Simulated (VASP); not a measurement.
# GaN (P3m1) in VASP: a series of runs

The runs below take GaN through single point, with r2SCAN.

All numbers are computed with VASP 6.6.1; they aren't measurements. Logs are shortened: lines on timing, memory, paths and dates and some standing lists are left out, and cuts for length are marked.

## (1) The cell of the first run

The structure is trigonal, space group P3m1 (No. 156). The conventional cell has a = 3.180 Å, b = 3.180 Å, c = 11.832 Å, α = 90.00°, β = 90.00°, γ = 120.00°. Ga (site symmetry 3m) has 4 N at 1.94 to 1.95 Å within 2.6 Å. Ga (site symmetry 3m) has 4 N at 1.94 to 1.95 Å within 2.6 Å. Ga (site symmetry 3m) has 3 N at 1.95 Å within 2.6 Å. Ga (site symmetry 3m) has 4 N at 1.94 to 1.95 Å within 2.6 Å. Within 2.6 Å of N (site symmetry 3m) lie 4 Ga at 1.94 to 1.95 Å. Within 2.6 Å of N (site symmetry 3m) lie 4 Ga at 1.94 to 1.95 Å. N (site symmetry 3m) has 3 Ga at 1.95 Å within 2.6 Å. Within 2.6 Å of N (site symmetry 3m) lie 4 Ga at 1.94 to 1.95 Å.

## (2) Single point, r2SCAN

POSCAR reads:

```
GaN
1.0
   -3.1799996605      0.0000000000      0.0000000000
   -1.5899998302     -2.7539604900      0.0000000000
    0.0000000000      0.0000000000     11.8320000000
Ga N
4 4
Direct
    0.3333333333      0.3333333333      0.5730540061
    0.3333333333      0.3333333333      0.1364414300
    0.6666666667      0.6666666667      0.7913602941
    0.6666666667      0.6666666667      0.3547477181
    0.3333333333      0.3333333333      0.7367837221
    0.3333333333      0.3333333333      0.3001711460
    0.6666666667      0.6666666667      0.0818648580
    0.6666666667      0.6666666667      0.5184774341
```

INCAR.step1 reads:

```
SYSTEM = GaN
ALGO = Normal ; EDIFF = 1E-4
ENCUT = 520 ; GGA = PE
ISMEAR = 0 ; LASPH = .True.
LCHARG = .False. ; LREAL = .False.
LWAVE = .True. ; NBANDS = 46
NELM = 60 ; PREC = Accurate
SIGMA = 0.05
```

INCAR.step2 reads:

```
SYSTEM = GaN
ALGO = Normal ; EDIFF = 1E-6
ENCUT = 520 ; ISIF = 2
ISMEAR = 0 ; ISTART = 1
LASPH = .True. ; LCHARG = .True.
LELF = .True. ; LMIXTAU = .True.
LREAL = .False. ; LVHAR = .True.
LWAVE = .False. ; METAGGA = R2SCAN
NBANDS = 46 ; NELM = 60
PREC = Accurate ; SIGMA = 0.05
```

KPOINTS reads:

```
k-points
0
Gamma
  10 10 3
  0 0 0
```

Potentials or basis: VASP PAW PBE potentials, release 64 (Ga_d, N).

The run is started by

```console
cat potpaw_PBE.64/Ga_d/POTCAR potpaw_PBE.64/N/POTCAR > POTCAR
cp INCAR.step1 INCAR
mpirun -np 1 vasp_std > vasp.out
cp INCAR.step2 INCAR
mpirun -np 1 vasp_std > vasp.out
```

OUTCAR:

```text
SYSTEM = GaN
   EDIFF = 1E-6
   ENCUT = 520
   ISIF = 2
   ISMEAR = 0
   ISTART = 1
   LASPH = .True.
   LREAL = .False.
   METAGGA = R2SCAN
   NELM = 60
   PREC = Accurate

 ion  position               nearest neighbor table
   1  0.333  0.333  0.573-   5 1.94   8 1.95   8 1.95   8 1.95
   2  0.333  0.333  0.136-   6 1.94   7 1.95   7 1.95   7 1.95
   3  0.667  0.667  0.791-   5 1.95   5 1.95   5 1.95
   4  0.667  0.667  0.355-   8 1.94   6 1.95   6 1.95   6 1.95
   5  0.333  0.333  0.737-   1 1.94   3 1.95   3 1.95   3 1.95
   6  0.333  0.333  0.300-   2 1.94   4 1.95   4 1.95   4 1.95
   7  0.667  0.667  0.082-   2 1.95   2 1.95   2 1.95
   8  0.667  0.667  0.518-   4 1.94   1 1.95   1 1.95   1 1.95

  LATTYP: Found a hexagonal cell.
 ALAT       =     3.1799996605
 C/A-ratio  =     3.7207551143

  Lattice vectors:

 A1 = (   1.5899998302,   2.7539604900,   0.0000000000)
 A2 = (  -3.1799996605,   0.0000000000,   0.0000000000)
 A3 = (   0.0000000000,   0.0000000000,  11.8320000000)

Analysis of symmetry for initial positions (statically):
=====================================================================
 Subroutine PRICEL returns:
 Original cell was already a primitive cell.

 Routine SETGRP: Setting up the symmetry group for a
 hexagonal supercell.

 Subroutine GETGRP returns: Found  6 space group operations
 (whereof  6 operations were pure point group operations)
 out of a pool of 24 trial point group operations.

The static configuration has the point symmetry C_3v.

Analysis of symmetry for dynamics (positions and initial velocities):
=====================================================================
 Subroutine PRICEL returns:
 Original cell was already a primitive cell.

 Routine SETGRP: Setting up the symmetry group for a
 hexagonal supercell.

 Subroutine GETGRP returns: Found  6 space group operations
 (whereof  6 operations were pure point group operations)
 out of a pool of 24 trial point group operations.

The dynamic configuration has the point symmetry C_3v.

 Subroutine INISYM returns: Found  6 space group operations
 (whereof  6 operations are pure point group operations),
 and found     1 'primitive' translations

----------------------------------------------------------------------------------------

                                     Primitive cell

  volume of cell :     103.6198

  direct lattice vectors                    reciprocal lattice vectors
    -3.179999661  0.000000000  0.000000000    -0.314465442  0.181556708  0.000000000
    -1.589999830 -2.753960490  0.000000000     0.000000000 -0.363113416  0.000000000
     0.000000000  0.000000000 11.832000000     0.000000000  0.000000000  0.084516565

  length of vectors
     3.179999661  3.179999660 11.832000000     0.363113416  0.363113416  0.084516565

  position of ions in fractional coordinates (direct lattice)
     0.333333333  0.333333333  0.573054006
     0.333333333  0.333333333  0.136441430
     0.666666667  0.666666667  0.791360294
     0.666666667  0.666666667  0.354747718
     0.333333333  0.333333333  0.736783722
     0.333333333  0.333333333  0.300171146
     0.666666667  0.666666667  0.081864858
     0.666666667  0.666666667  0.518477434

  ion indices of the primitive-cell ions
   primitive index   ion index
                 1           1
                 2           2
                 3           3
                 4           4
                 5           5
                 6           6
                 7           7
                 8           8

----------------------------------------------------------------------------------------

 KPOINTS: k-points

Automatic generation of k-mesh.
 Grid dimensions read from file:
 generate k-points for:   10   10    3

 Generating k-lattice:

  Cartesian coordinates                     Fractional coordinates (reciprocal lattice)
    -0.031446544  0.018155671  0.000000000     0.100000000 -0.000000000  0.000000000
     0.000000000 -0.036311342  0.000000000     0.000000000  0.100000000  0.000000000
     0.000000000  0.000000000  0.028172188     0.000000000  0.000000000  0.333333333

  Length of vectors
     0.036311342  0.036311342  0.028172188

  Shift w.r.t. Gamma in fractional coordinates (k-lattice)
     0.000000000  0.000000000  0.000000000

 Subroutine IBZKPT returns following result:
 ===========================================

 Found     36 irreducible k-points:

 Following reciprocal coordinates:
            Coordinates               Weight
  0.000000  0.000000  0.000000      1.000000
  0.100000  0.000000  0.000000      6.000000
  0.200000  0.000000  0.000000      6.000000
  0.300000  0.000000  0.000000      6.000000
  0.400000  0.000000  0.000000      6.000000
  0.500000  0.000000  0.000000      3.000000
[... 16 lines left out ...]
  0.400000  0.400000  0.333333      6.000000
  0.500000  0.000000  0.333333      6.000000
 [... further k-points ...]
   k-points           NKPTS =     36   k-points in BZ     NKDIM =     36   number of bands    NBANDS=     46
   number of dos      NEDOS =    301   number of ions     NIONS =      8
   total plane-waves  NPLWV =  51840
   dimension x,y,z NGX =    24 NGY =   24 NGZ =   90
   dimension x,y,z NGXF=    48 NGYF=   48 NGZF=  180
   ions per type =               4   4
   NGX,Y,Z   is equivalent  to a cutoff of  12.55, 12.55, 12.65 a.u.
   NGXF,Y,Z  is equivalent  to a cutoff of  25.09, 25.09, 25.29 a.u.
 SYSTEM =  GaN
   PREC   = accura    normal or accurate (medium, high low for compatibility)
   ISTART =      1    job   : 0-new  1-cont  2-samecut
   ICHARG =      0    charge: 1-file 2-atom 10-const
   ISPIN  =      1    spin polarized calculation?
   LNONCOLLINEAR =      F non collinear calculations
   LSORBIT =      F    spin-orbit coupling
   LASPH  =      T    aspherical Exc in radial PAW
   ENCUT  =  520.0 eV  38.22 Ry    6.18 a.u.   5.91  5.91 22.00*2*pi/ulx,y,z
   NELM   =     60;   NELMIN=  2; NELMDL=  0     # of ELM steps
   EDIFF  = 0.1E-05   stopping-criterion for ELM
   LREAL  =      F    real-space projection
   EDIFFG = 0.1E-04   stopping-criterion for IOM
   NSW    =      0    number of steps for IOM
   IBRION =     -1    ionic relax: 0-MD 1-quasi-New 2-CG
   NFREE  =      0    steps in history (QN), initial steepest desc. (CG)
   ISIF   =      2    stress and relaxation
   ISYM   =      2    0-nonsym 1-usesym 2-fastsym
   POTIM  = 0.5000    time-step for ionic-motion
   TEBEG  =    0.0;   TEEND  =   0.0 temperature during run
   PSTRESS=    0.0 pullay stress
   NELECT =      72.0000    total number of electrons
   NUPDOWN=      -1.0000    fix difference up-down
   EMIN   =  10.00;   EMAX   =-10.00  energy-range for DOS
   EFERMI =   0.00;   METHOD = LEGACY
   ISMEAR =     0;   SIGMA  =   0.05  broadening in eV -4-tet -1-fermi 0-gaus
   EFERMI_NEDOS =   21; number of points for ismear=-14 and -15
   IALGO  =     38    algorithm
   IMIX   =      4    mixing-type and parameters
     AMIX     =   0.40;   BMIX     =  1.00
     AMIX_MAG =   1.60;   BMIX_MAG =  1.00
  volume/ion in A,a.u.               =      12.95        87.41
  Fermi-wavevector in a.u.,A,eV,Ry     =   1.450011  2.740124 28.606690  2.102532
  Thomas-Fermi vector in A             =   2.567672
   LORBIT       =      0    0 simple, 1 ext, 2 COOP (PROOUT), +10 PAW based schemes
   METAGGA = R2SCAN    functional components
   LHFCALC =     F    Hartree Fock is set to
   AEXX    =    0.0000 exact exchange contribution
   IVDW    =     0    specifies the selected vdW correction
   LEPSILON=     F    determine dielectric tensor
   LRPA    =     F    only Hartree local field effects (RPA)
 non-spin polarized calculation
 Gauss-broadening in eV      SIGMA  =   0.05
  energy-cutoff  :      520.00
  volume of cell :      103.62
 maximum number of plane-waves:      2809
   NGX = 11   NGY = 11   NGZ = 43

 number of electron      72.0000010 magnetization

 Free energy of the ion-electron system (eV)
  ---------------------------------------------------
  ext. energy  EPLUGINS =         0.00000000
  ---------------------------------------------------
  free energy    TOTEN  =       -84.80927495 eV

  energy without entropy =      -84.80818287  energy(sigma->0) =      -84.80872891

 E-fermi :   5.1404     XC(G=0): -11.7613

 val. band max:        5.1056178671   @ k =   0.1000   0.0000   0.0000
 cond. band min:       5.2544051839   @ k =   0.0000   0.0000   0.3333
 fundamental gap:      0.1487873168
 Fermi energy:         5.1403539738

 k-point     1 :       0.0000    0.0000    0.0000
  band No.  band energies     occupation
      1     -14.0390      2.00000
      2     -13.1370      2.00000
      3     -12.1318      2.00000
      4     -11.6109      2.00000
      5     -11.6109      2.00000
      6     -11.4283      2.00000
[... 38 lines left out ...]
     45      13.7649      0.00000
     46      14.3490      0.00000

 k-point     2 :       0.1000    0.0000    0.0000
  band No.  band energies     occupation
      1     -13.9654      2.00000
      2     -13.0739      2.00000
      3     -12.0695      2.00000
      4     -11.6050      2.00000
      5     -11.5957      2.00000
      6     -11.4171      2.00000
[... 38 lines left out ...]
     45      13.6932      0.00000
     46      14.0345      0.00000

 k-point     3 :       0.2000    0.0000    0.0000
  band No.  band energies     occupation
      1     -13.7834      2.00000
      2     -12.9162      2.00000
      3     -11.9142      2.00000
      4     -11.5781      2.00000
      5     -11.5606      2.00000
      6     -11.4215      2.00000
[... 38 lines left out ...]
     45      13.5806      0.00000
     46      14.3545      0.00000

 k-point     4 :       0.3000    0.0000    0.0000
  band No.  band energies     occupation
      1     -13.5897      2.00000
      2     -12.7428      2.00000
      3     -11.7442      2.00000
      4     -11.5468      2.00000
      5     -11.5299      2.00000
      6     -11.4223      2.00000
[... 920 lines left out ...]
     45      13.2564      0.00000
     46      14.1051      0.00000

 k-point    23 :       0.4000    0.4000    0.3333
  band No.  band energies     occupation
      1     -13.4651      2.00000
      2     -12.6266      2.00000
      3     -11.6307      2.00000
      4     -11.5397      2.00000
      5     -11.5161      2.00000
      6     -11.4065      2.00000
[... 38 lines left out ...]
     45      13.2169      0.00000
     46      14.1293      0.00000

 k-point    24 :       0.5000    0.0000    0.3333
  band No.  band energies     occupation
      1     -13.4255      2.00000
      2     -12.5890      2.00000
      3     -11.5939      2.00000
      4     -11.5412      2.00000
      5     -11.5129      2.00000
      6     -11.3974      2.00000
[... 38 lines left out ...]
     45      13.1202      0.00000
     46      14.2208      0.00000

 [... further k-points ...]
[... 5 lines left out ...]
  --------------------------------------------------------------------------------------
  -------------------------------------------------------------------------------------
  Total        0.2383714      0.2383714     -2.1308347     -0.0000000      0.0000000      0.0000000
  in kB        3.6857156      3.6857156    -32.9471160     -0.0000000      0.0000000      0.0000000
  external PRESSURE =      -8.5252282 kB  Pullay stress =       0.0000000 kB

 VOLUME and BASIS-vectors are now :
 -----------------------------------------------------------------------------
  energy-cutoff  :      520.00
  volume of cell :      103.62
      direct lattice vectors                 reciprocal lattice vectors
    -3.179999661  0.000000000  0.000000000    -0.314465442  0.181556708  0.000000000
    -1.589999830 -2.753960490  0.000000000     0.000000000 -0.363113416  0.000000000
     0.000000000  0.000000000 11.832000000     0.000000000  0.000000000  0.084516565

 POSITION                                       TOTAL-FORCE (eV/Angst)
 -----------------------------------------------------------------------------------
     -1.59000     -0.91799      6.78038         0.000000      0.000000     -1.238069
     -1.59000     -0.91799      1.61437        -0.000000     -0.000000     -2.477110
     -3.18000     -1.83597      9.36337         0.000000      0.000000      0.802643
     -3.18000     -1.83597      4.19738        -0.000000     -0.000000     -1.281620
     -1.59000     -0.91799      8.71762         0.000000      0.000000      1.312409
     -1.59000     -0.91799      3.55162         0.000000      0.000000      1.353187
     -3.18000     -1.83597      0.96862         0.000000      0.000000      0.362992
     -3.18000     -1.83597      6.13463         0.000000      0.000000      1.165568
 -----------------------------------------------------------------------------------
    total drift:                                0.000002      0.000001     -0.020734

  FREE ENERGIE OF THE ION-ELECTRON SYSTEM (eV)
  ---------------------------------------------------
  free  energy   TOTEN  =       -84.8092749549 eV

  energy  without entropy=      -84.8081828686  energy(sigma->0) =      -84.80872891
```

Wall time 4.6 min (1 thread of Intel Xeon 6975P-C (Granite Rapids), shared host); peak memory 0.3 GiB.

What came out:

- Free energy: -84.8093 eV
- Pressure: -0.9 GPa
- Largest force: 2.477 eV/Å
- Band gap on the k mesh: zero (band 36 reaches 5.25 eV, above the bottom of band 37 at 5.11 eV)

Forces in eV/Å, atoms in the order of the input:
```
Ga   0.000  0.000 -1.238
Ga   0.000  0.000 -2.477
Ga   0.000  0.000  0.803
Ga   0.000  0.000 -1.282
N    0.000  0.000  1.312
N    0.000  0.000  1.353
N    0.000  0.000  0.363
N    0.000  0.000  1.166
```

Stress tensor (GPa, compression positive):
```
 0.37  0.00  0.00
 0.00  0.37  0.00
 0.00  0.00 -3.29
```

Caveat: the PAW data sets were made with another functional, which shifts forces and pressure a little.

(Continued in part 2 of 3.)
